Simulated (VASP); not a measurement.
Here is a VASP 6.6.1 calculation.

INCAR

```
PREC     = Accurate       # precision mode
ENCUT    = 500            # plane-wave cutoff, eV
EDIFF    = 1E-6           # SCF threshold, eV
ISMEAR   = 0              # smearing method
SIGMA    = 0.01           # smearing width, eV
LREAL    = False          # projectors in reciprocal space
LASPH    = True           # aspherical terms in the spheres
NELM     = 120            # most SCF steps
ALGO     = Normal         # electronic algorithm
ISIF     = 2              # what is computed and relaxed
LWAVE    = False          # write WAVECAR
LCHARG   = False          # write CHGCAR
GGA      = CA             # functional
NBANDS   = 17             # bands
GGA_COMPAT= False
```

File KPOINTS:

```
regular mesh
0
Gamma
  6 6 6
```

File POSCAR:

```
SnTe
1.0
    0.0000000000      3.2126470615      3.2126470615
    3.2126470615      0.0000000000      3.2126470615
    3.2126470615      3.2126470615      0.0000000000
Sn Te
1 1
Direct
    0.0000000000      0.0000000000      0.0000000000
    0.5000000000      0.5000000000      0.5000000000
```

Potentials or basis: VASP PAW LDA potentials, release 64 (Sn_d, Te).

Run with:

```sh
$ cat potpaw_LDA.64/Sn_d/POTCAR potpaw_LDA.64/Te/POTCAR > POTCAR
$ mpirun -np 1 vasp_std > vasp.out
```

**Question.** Estimate the pressure.

**Answer.** -3.6 GPa.

**Question.** What does it give for the band gap on the k mesh?

**Answer.** 0.04 eV.

Caveat: the cell stands under tension; semilocal functionals underestimate gaps, and a narrow one can read as zero; spin-orbit coupling is left out, which moves the levels of the heavy elements. A k mesh can miss the band edges.

The LDA single point behind this (2 atoms in its input) took 15 s on one MPI rank of AMD EPYC 7R13 (Zen 3). The host was shared, so the time is rough.
